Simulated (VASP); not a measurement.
# AgI: elastic constants with r2SCAN

The system is AgI.

```
CELL_PARAMETERS angstrom
0.00000 3.11983 3.11983
3.11983 0.00000 3.11983
3.11983 3.11983 0.00000
ATOMIC_POSITIONS crystal
Ag 0.00000 0.00000 0.00000
I 0.75000 0.75000 0.75000
```

- Program: VASP 6.6.1
- Task: elastic constants
- Functional: r2SCAN
- Potentials or basis: VASP PAW PBE potentials, release 64 (Ag, I)
- Cutoff: 550 eV
- k mesh: 8 × 8 × 8
- Occupations: gaussian, width 0.01 eV
- Spin: no spin polarisation
- Dipole correction: no
- Ions in elastic constants: relaxed
- Further INCAR settings: ALGO = Normal; EDIFF = 1e-08; NBANDS = 16; IBRION = 6; POTIM = 0.015; NSW = 1; ISIF = 3

```
Elastic constants C11, C12, C44                         : 60, 63, -1 GPa
Voigt bulk modulus                                      : 62 GPa
Highest phonon frequency at Γ, LO-TO splitting left out : 139 cm⁻¹
```

Phonon frequencies in cm⁻¹ (negative: imaginary):
```
              q point        frequencies
(0.000, 0.000, 0.000)  0 0 0 139 139 139
```

Elastic tensor in Voigt notation (GPa, in the Cartesian axes of the cell as first typed):
```
60 63 63  0  0  0
63 60 63  0  0  0
63 63 60  0  0  0
 0  0  0 -1  0  0
 0  0  0  0 -1  0
 0  0  0  0  0 -1
```

Clamped-ion elastic tensor (GPa):
```
60 63 63  0  0  0
63 60 63  0  0  0
63 63 60  0  0  0
 0  0  0 46  0  0
 0  0  0  0 46  0
 0  0  0  0  0 46
```

It took 29 min on 4 MPI ranks on Intel(R) Xeon(R) Platinum 8259CL CPU @ 2.50GHz (Skylake/Cascade Lake), on a shared host, peak memory 0.43 GiB a rank.

On the elastic constants: the cell is under a pressure of 6.8 GPa, the mean of the first three numbers on OUTCAR's first "in kB" line. With IBRION = 6, VASP's tables follow a convention in which the nine constants of the upper-left block (C11, C12, …, C33) lack the cell's pressure, while stability, moduli and sound speeds follow from the slopes of stress against strain, which include it. So 6.8 GPa was added to those nine, and the others, such as C44, are unchanged. That makes C11 60 GPa in place of 53, and the Voigt bulk modulus 62 GPa in place of 55.

Caveat: the cell is under stress, which shifts elastic constants; the elastic tensor has a negative eigenvalue, so either the cell is unstable as it stands or the mesh is too thin; the PAW data sets were made with another functional, which shifts forces and pressure a little.
